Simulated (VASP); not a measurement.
**Si10GeN16 (a cell with a defect): single point with PBE**

System: Si10GeN16 (a cell with a defect).

```
CELL_PARAMETERS angstrom
7.66339 0.00000 0.00000
-3.83169 6.63669 0.00000
0.00000 0.00000 5.85228
ATOMIC_POSITIONS crystal
Si 0.23679 0.82486 0.37842
Si 0.83303 0.59883 0.12827
Si 0.17064 0.40036 0.37736
Si 0.59956 0.77493 0.37697
Si 0.76874 0.17630 0.12143
Si 0.23944 0.83642 0.86355
Si 0.82731 0.59006 0.62216
Si 0.16722 0.41074 0.88027
Si 0.53039 0.64017 0.87825
Si 0.76652 0.18362 0.63560
Ge 0.40764 0.23574 0.18132
N 0.33949 0.66193 0.36705
N 0.67687 0.34152 0.14659
N 0.97355 0.68289 0.37274
N 0.30527 0.95819 0.12342
N 0.67499 0.70206 0.12997
N 0.25223 0.23930 0.39055
N 0.02598 0.35179 0.12632
N 0.71034 0.03551 0.37650
N 0.32493 0.66877 0.87282
N 0.68673 0.34648 0.61551
N 0.96850 0.68136 0.87702
N 0.30016 0.94688 0.61817
N 0.66952 0.69874 0.62363
N 0.37209 0.37716 0.91174
N 0.03535 0.33945 0.63039
N 0.71811 0.05490 0.87834
```

```
Program                : VASP 6.6.1
Task                   : single point
Functional             : PBE
Potentials or basis    : VASP PAW PBE potentials, release 64 (Si, Ge_d, N)
Cutoff                 : 520 eV
k mesh                 : 1 × 1 × 1
Occupations            : fermi-dirac, width 0.01 eV
Spin                   : no spin polarisation
Dipole correction      : no
Charge                 : -4
Further INCAR settings : ALGO = Normal; EDIFF = 1e-06; NBANDS = 86; NELECT = 138.0
```

```
Largest force : 2.412 eV/Å
```

Forces in eV/Å, atoms in the order of the input:
```
Si  -0.019  0.083  0.144
Si   0.066  0.124  0.015
Si  -0.017  0.008  0.122
Si   0.015  0.000  0.101
Si   0.093 -0.074  0.056
Si   0.002 -0.093 -0.022
Si   0.015 -0.048  0.018
Si  -0.033 -0.050  0.135
Si   0.062  0.083  0.143
Si  -0.105  0.036  0.022
Ge  -0.558  0.078 -2.345
N   -0.040  0.020 -0.035
N    0.088  0.027 -0.186
N    0.026  0.035  0.020
N    0.003  0.145  0.013
N    0.052  0.020  0.108
N    0.142  0.018  0.394
N   -0.008 -0.044  0.121
N    0.025  0.019  0.023
N    0.017 -0.051  0.130
N    0.046  0.003 -0.016
N    0.030  0.065  0.059
N   -0.024 -0.148  0.159
N   -0.049 -0.086  0.081
N    0.023 -0.047  0.637
N    0.086 -0.052  0.115
N    0.062 -0.070 -0.011
```

Levels at points of the mesh, in eV from the Fermi level:
| k point | band 65 | band 66 | band 67 | band 68 | band 69 | band 70 | band 71 | band 72 | band 73 | band 74 |
| --- | --- | --- | --- | --- | --- | --- | --- | --- | --- | --- |
| (0.00, 0.00, 0.00) | -1.18 | -0.92 | -0.78 | -0.62 | -0.30 | 2.72 | 3.13 | 3.49 | 3.62 | 3.94 |

Run time: 60 s on 1 thread of Intel Xeon 8481C, with other jobs on the host, peak memory 0.38 GiB.

Caveat: the k points lie up to 1.07 Å⁻¹ apart, too coarse for converged energies, forces and pressures; the cell carries a net charge on a neutralising background, which shifts energy and pressure; the cell is charged against a uniform background, so pressure and absolute levels hang on convention.
